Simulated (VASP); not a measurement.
# Ge4BC3 (P6/mmm) in VASP: single point with PBE

Aim: the single point of Ge4BC3 with PBE.

Program: VASP 6.6.1. These are calculated values, not measurements. Logs are shortened: lines on timing, memory, paths and dates and some standing lists are left out, and cuts for length are marked.

## 1. The cell of the first run

Symmetry: P6/mmm, No. 191, hexagonal system. Conventional cell: a = 5.023 Å, b = 5.023 Å, c = 5.454 Å, α = 90.00°, β = 90.00°, γ = 120.00°. Ge (site symmetry 3m) has 5 Ge at 2.69 to 2.90 Å and 6 C at 2.90 to 3.20 Å and 3 B at 3.21 Å within 3.6 Å. Within 1.9 Å of B (site symmetry 6/mmm) lie 2 C at 1.43 Å. Within 1.7 Å of C (site symmetry 6mm) lie 1 C at 1.30 Å and 1 B at 1.43 Å. C (site symmetry 6/mmm) has 2 C at 1.30 Å within 1.7 Å.

The cell was generated, and may not be a known phase.

## 2. Single point, PBE

The input, INCAR:

```
SYSTEM = Ge4BC3
PREC = Accurate
ENCUT = 600
EDIFF = 1E-6
ISMEAR = 0
SIGMA = 0.2
LREAL = .FALSE.
LASPH = .TRUE.
NELM = 120
ALGO = Normal
ISIF = 2
LWAVE = .FALSE.
LCHARG = .FALSE.
GGA = PE
NBANDS = 46
GGA_COMPAT = .FALSE.
```

The input, KPOINTS:

```
regular mesh
0
G
  4 4 3
  0 0 0
```

The input, POSCAR:

```
Ge4BC3
1.0
    5.0226452638     -0.0000000028      0.0000000000
   -2.5113226295      4.3497383940      0.0000000000
    0.0000000000      0.0000000000      5.4542054696
Ge B C
4 1 3
Direct
    0.3333333333      0.6666666667      0.2530307578
    0.6666666667      0.3333333333      0.2530307578
    0.6666666667      0.3333333333      0.7469692422
    0.3333333333      0.6666666667      0.7469692422
    0.0000000000      0.0000000000      0.0000000000
    0.0000000000      0.0000000000      0.7381605422
    0.0000000000      0.0000000000      0.2618394578
    0.0000000000      0.0000000000      0.5000000000
```

Potentials or basis: VASP PAW PBE potentials, release 64 (Ge_d, B, C).

Launch:

```bash
$ cat potpaw_PBE.64/Ge_d/POTCAR potpaw_PBE.64/B/POTCAR potpaw_PBE.64/C/POTCAR > POTCAR
$ mpirun -np 1 vasp_std > vasp.out
```

OUTCAR:

```text
SYSTEM = Ge4BC3
   PREC = Accurate
   ENCUT = 600
   EDIFF = 1E-6
   ISMEAR = 0
   LREAL = .FALSE.
   LASPH = .TRUE.
   NELM = 120
   ISIF = 2
   GGA = PE

 ion  position               nearest neighbor table
   1  0.333  0.667  0.253-   4 2.69   4 2.76   2 2.90   2 2.90   2 2.90
   2  0.667  0.333  0.253-   3 2.69   3 2.76   1 2.90   1 2.90   1 2.90
   3  0.667  0.333  0.747-   2 2.69   2 2.76   4 2.90   4 2.90   4 2.90
   4  0.333  0.667  0.747-   1 2.69   1 2.76   3 2.90   3 2.90   3 2.90
   5  0.000  0.000  0.000-   6 1.43   7 1.43
   6  0.000  0.000  0.738-   8 1.30   5 1.43
   7  0.000  0.000  0.262-   8 1.30   5 1.43
   8  0.000  0.000  0.500-   6 1.30   7 1.30

  LATTYP: Found a hexagonal cell.
 ALAT       =     5.0226452638
 C/A-ratio  =     1.0859228918

  Lattice vectors:

 A1 = (   5.0226452638,  -0.0000000028,   0.0000000000)
 A2 = (  -2.5113226295,   4.3497383940,   0.0000000000)
 A3 = (   0.0000000000,   0.0000000000,   5.4542054696)

Analysis of symmetry for initial positions (statically):
=====================================================================
 Subroutine PRICEL returns:
 Original cell was already a primitive cell.

 Routine SETGRP: Setting up the symmetry group for a
 hexagonal supercell.

 Subroutine GETGRP returns: Found 24 space group operations
 (whereof 24 operations were pure point group operations)
 out of a pool of 24 trial point group operations.

The static configuration has the point symmetry D_6h.

Analysis of symmetry for dynamics (positions and initial velocities):
=====================================================================
 Subroutine PRICEL returns:
 Original cell was already a primitive cell.

 Routine SETGRP: Setting up the symmetry group for a
 hexagonal supercell.

 Subroutine GETGRP returns: Found 24 space group operations
 (whereof 24 operations were pure point group operations)
 out of a pool of 24 trial point group operations.

The dynamic configuration has the point symmetry D_6h.

 Subroutine INISYM returns: Found 24 space group operations
 (whereof 24 operations are pure point group operations),
 and found     1 'primitive' translations

----------------------------------------------------------------------------------------

                                     Primitive cell

  volume of cell :     119.1591

  direct lattice vectors                    reciprocal lattice vectors
     5.022645264 -0.000000003  0.000000000     0.199098273  0.114949442  0.000000000
    -2.511322629  4.349738394  0.000000000     0.000000000  0.229898884  0.000000000
     0.000000000  0.000000000  5.454205470     0.000000000  0.000000000  0.183344761

  length of vectors
     5.022645264  5.022645264  5.454205470     0.229898884  0.229898884  0.183344761

  position of ions in fractional coordinates (direct lattice)
     0.333333333  0.666666667  0.253030758
     0.666666667  0.333333333  0.253030758
     0.666666667  0.333333333  0.746969242
     0.333333333  0.666666667  0.746969242
     0.000000000  0.000000000  0.000000000
     0.000000000  0.000000000  0.738160542
     0.000000000  0.000000000  0.261839458
     0.000000000  0.000000000  0.500000000

  ion indices of the primitive-cell ions
   primitive index   ion index
                 1           1
                 2           2
                 3           3
                 4           4
                 5           5
                 6           6
                 7           7
                 8           8

----------------------------------------------------------------------------------------

 KPOINTS: regular mesh

Automatic generation of k-mesh.
 Grid dimensions read from file:
 generate k-points for:    4    4    3

 Generating k-lattice:

  Cartesian coordinates                     Fractional coordinates (reciprocal lattice)
     0.049774568  0.028737360  0.000000000     0.250000000 -0.000000000  0.000000000
     0.000000000  0.057474721  0.000000000     0.000000000  0.250000000  0.000000000
     0.000000000  0.000000000  0.061114920     0.000000000  0.000000000  0.333333333

  Length of vectors
     0.057474721  0.057474721  0.061114920

  Shift w.r.t. Gamma in fractional coordinates (k-lattice)
     0.000000000  0.000000000  0.000000000

 Subroutine IBZKPT returns following result:
 ===========================================

 Found      8 irreducible k-points:

 Following reciprocal coordinates:
            Coordinates               Weight
  0.000000  0.000000  0.000000      1.000000
  0.250000  0.000000  0.000000      6.000000
  0.500000  0.000000  0.000000      3.000000
  0.250000  0.250000  0.000000      6.000000
  0.000000  0.000000  0.333333      2.000000
  0.250000  0.000000  0.333333     12.000000
  0.500000  0.000000  0.333333      6.000000
  0.250000  0.250000  0.333333     12.000000
   k-points           NKPTS =      8   k-points in BZ     NKDIM =      8   number of bands    NBANDS=     46
   number of dos      NEDOS =    301   number of ions     NIONS =      8
   total plane-waves  NPLWV =  76800
   dimension x,y,z NGX =    40 NGY =   40 NGZ =   48
   dimension x,y,z NGXF=    80 NGYF=   80 NGZF=   96
   ions per type =               4   1   3
   NGX,Y,Z   is equivalent  to a cutoff of  13.24, 13.24, 14.63 a.u.
   NGXF,Y,Z  is equivalent  to a cutoff of  26.48, 26.48, 29.26 a.u.
 SYSTEM =  Ge4BC3
   PREC   = accura    normal or accurate (medium, high low for compatibility)
   ISTART =      0    job   : 0-new  1-cont  2-samecut
   ICHARG =      2    charge: 1-file 2-atom 10-const
   ISPIN  =      1    spin polarized calculation?
   LNONCOLLINEAR =      F non collinear calculations
   LSORBIT =      F    spin-orbit coupling
   LASPH  =      T    aspherical Exc in radial PAW
   ENCUT  =  600.0 eV  44.10 Ry    6.64 a.u.  10.03 10.03 10.89*2*pi/ulx,y,z
   NELM   =    120;   NELMIN=  2; NELMDL= -5     # of ELM steps
   EDIFF  = 0.1E-05   stopping-criterion for ELM
   LREAL  =      F    real-space projection
   EDIFFG = 0.1E-04   stopping-criterion for IOM
   NSW    =      0    number of steps for IOM
   IBRION =     -1    ionic relax: 0-MD 1-quasi-New 2-CG
   NFREE  =      0    steps in history (QN), initial steepest desc. (CG)
   ISIF   =      2    stress and relaxation
   ISYM   =      2    0-nonsym 1-usesym 2-fastsym
   POTIM  = 0.5000    time-step for ionic-motion
   TEBEG  =    0.0;   TEEND  =   0.0 temperature during run
   PSTRESS=    0.0 pullay stress
   NELECT =      71.0000    total number of electrons
   NUPDOWN=      -1.0000    fix difference up-down
   EMIN   =  10.00;   EMAX   =-10.00  energy-range for DOS
   EFERMI =   0.00;   METHOD = LEGACY
   ISMEAR =     0;   SIGMA  =   0.20  broadening in eV -4-tet -1-fermi 0-gaus
   EFERMI_NEDOS =   21; number of points for ismear=-14 and -15
   IALGO  =     38    algorithm
   IMIX   =      4    mixing-type and parameters
     AMIX     =   0.40;   BMIX     =  1.00
     AMIX_MAG =   1.60;   BMIX_MAG =  1.00
  volume/ion in A,a.u.               =      14.89       100.52
  Fermi-wavevector in a.u.,A,eV,Ry     =   1.377586  2.603259 25.820345  1.897742
  Thomas-Fermi vector in A             =   2.502725
   LORBIT       =      0    0 simple, 1 ext, 2 COOP (PROOUT), +10 PAW based schemes
   GGA     = PE    functional components
   LHFCALC =     F    Hartree Fock is set to
   AEXX    =    0.0000 exact exchange contribution
   IVDW    =     0    specifies the selected vdW correction
   LEPSILON=     F    determine dielectric tensor
   LRPA    =     F    only Hartree local field effects (RPA)
 non-spin polarized calculation
 Gauss-broadening in eV      SIGMA  =   0.20
  energy-cutoff  :      600.00
  volume of cell :      119.16
 maximum number of plane-waves:      3986
   NGX = 21   NGY = 21   NGZ = 21

 number of electron      70.9999981 magnetization

 Free energy of the ion-electron system (eV)
  ---------------------------------------------------
  ext. energy  EPLUGINS =         0.00000000
  ---------------------------------------------------
  free energy    TOTEN  =       -46.28689001 eV

  energy without entropy =      -46.17586644  energy(sigma->0) =      -46.23137822

 E-fermi :   5.2446     XC(G=0): -10.7645

 val. band max:        5.2275792944   @ k =   0.2500   0.2500   0.3333
 cond. band min:       5.2566038654   @ k =   0.5000   0.0000   0.3333
 fundamental gap:      0.0290245710
 Fermi energy:         5.2445927119

 k-point     1 :       0.0000    0.0000    0.0000
  band No.  band energies     occupation
      1     -19.3914      2.00000
      2     -19.3487      2.00000
      3     -19.3195      2.00000
      4     -19.3195      2.00000
      5     -19.3175      2.00000
      6     -19.3175      2.00000
[... 38 lines left out ...]
     45      11.8791      0.00000
     46      12.4325      0.00000

 k-point     2 :       0.2500    0.0000    0.0000
  band No.  band energies     occupation
      1     -19.3880      2.00000
      2     -19.3599      2.00000
      3     -19.3316      2.00000
      4     -19.3221      2.00000
      5     -19.3191      2.00000
      6     -19.3189      2.00000
[... 38 lines left out ...]
     45      11.7672      0.00000
     46      12.1256      0.00000

 k-point     3 :       0.5000    0.0000    0.0000
  band No.  band energies     occupation
      1     -19.3811      2.00000
      2     -19.3728      2.00000
      3     -19.3399      2.00000
      4     -19.3300      2.00000
      5     -19.3233      2.00000
      6     -19.3205      2.00000
[... 38 lines left out ...]
     45      11.5843      0.00000
     46      12.3151      0.00000

 k-point     4 :       0.2500    0.2500    0.0000
  band No.  band energies     occupation
      1     -19.3819      2.00000
      2     -19.3705      2.00000
      3     -19.3472      2.00000
      4     -19.3367      2.00000
      5     -19.3215      2.00000
      6     -19.3098      2.00000
[... 38 lines left out ...]
     45      12.2926      0.00000
     46      12.6899      0.00000

 k-point     5 :       0.0000    0.0000    0.3333
  band No.  band energies     occupation
      1     -19.3446      2.00000
      2     -19.3175      2.00000
      3     -19.3175      2.00000
      4     -19.3134      2.00000
      5     -19.3134      2.00000
      6     -19.2989      2.00000
[... 38 lines left out ...]
     45      11.2315      0.00000
     46      12.3764      0.00000

 k-point     6 :       0.2500    0.0000    0.3333
  band No.  band energies     occupation
      1     -19.3434      2.00000
      2     -19.3301      2.00000
      3     -19.3294      2.00000
      4     -19.3246      2.00000
      5     -19.3204      2.00000
      6     -19.3002      2.00000
[... 38 lines left out ...]
     45      10.9314      0.00000
     46      11.3670      0.00000

 k-point     7 :       0.5000    0.0000    0.3333
  band No.  band energies     occupation
      1     -19.3435      2.00000
      2     -19.3375      2.00000
      3     -19.3370      2.00000
      4     -19.3325      2.00000
      5     -19.3269      2.00000
      6     -19.3015      2.00000
[... 38 lines left out ...]
     45      10.3707      0.00000
     46      10.4210      0.00000

 k-point     8 :       0.2500    0.2500    0.3333
  band No.  band energies     occupation
      1     -19.3462      2.00000
      2     -19.3394      2.00000
      3     -19.3372      2.00000
      4     -19.3352      2.00000
      5     -19.3135      2.00000
      6     -19.3025      2.00000
[... 38 lines left out ...]
     45      10.2475      0.00000
     46      11.6323      0.00000

------------------------ aborting loop because EDIFF is reached ----------------------------------------

  FORCE on cell =-STRESS in cart. coord.  units (eV):
  Direction    XX          YY          ZZ          XY          YZ          ZX
  --------------------------------------------------------------------------------------
  -------------------------------------------------------------------------------------
  Total       -0.1601557     -0.1601557     -0.3557926      0.0000000     -0.0000000      0.0000000
  in kB       -2.1534060     -2.1534060     -4.7838813      0.0000000     -0.0000000      0.0000000
  external PRESSURE =      -3.0302311 kB  Pullay stress =       0.0000000 kB

 VOLUME and BASIS-vectors are now :
 -----------------------------------------------------------------------------
  energy-cutoff  :      600.00
  volume of cell :      119.16
      direct lattice vectors                 reciprocal lattice vectors
     5.022645264 -0.000000003  0.000000000     0.199098273  0.114949442  0.000000000
    -2.511322629  4.349738394  0.000000000     0.000000000  0.229898884  0.000000000
     0.000000000  0.000000000  5.454205470     0.000000000  0.000000000  0.183344761

 POSITION                                       TOTAL-FORCE (eV/Angst)
 -----------------------------------------------------------------------------------
      0.00000      2.89983      1.38008        -0.000000      0.000000     -0.003005
      2.51132      1.44991      1.38008        -0.000000     -0.000000     -0.003005
      2.51132      1.44991      4.07412         0.000000     -0.000000      0.003005
      0.00000      2.89983      4.07412        -0.000000      0.000000      0.003005
      0.00000      0.00000      0.00000        -0.000000      0.000000      0.000000
      0.00000      0.00000      4.02608        -0.000000      0.000000      0.028263
      0.00000      0.00000      1.42813        -0.000000      0.000000     -0.028263
      0.00000      0.00000      2.72710        -0.000000      0.000000      0.000000
 -----------------------------------------------------------------------------------
    total drift:                                0.000000     -0.000000      0.000000

  FREE ENERGIE OF THE ION-ELECTRON SYSTEM (eV)
  ---------------------------------------------------
  free  energy   TOTEN  =       -46.2868900087 eV

  energy  without entropy=      -46.1758664368  energy(sigma->0) =      -46.23137822
```

Run time: 63 s. Hardware: 1 thread of Intel Xeon (Emerald Rapids), shared host; peak memory 0.28 GiB.

Results:

- Free energy: -46.2869 eV
- Pressure: -0.3 GPa
- Largest force: 0.028 eV/Å
- Band gap on the k mesh: zero (an odd number of electrons rules out a gap without spin polarisation)

Forces in eV/Å, atoms in the order of the input:
```
Ge   0.000  0.000 -0.003
Ge   0.000  0.000 -0.003
Ge   0.000  0.000  0.003
Ge   0.000  0.000  0.003
B    0.000  0.000  0.000
C    0.000  0.000  0.028
C    0.000  0.000 -0.028
C    0.000  0.000  0.000
```

Stress tensor (GPa, compression positive):
```
-0.22  0.00  0.00
 0.00 -0.22  0.00
 0.00  0.00 -0.48
```

Caveat: the k points lie up to 0.38 Å⁻¹ apart, too coarse for converged energies and pressures of a metal; an odd number of electrons without spin polarisation forces a metal; a magnetic or distorted state may lie lower.

The gap in the log of VASP goes by the Fermi energy; the results here count the filled bands.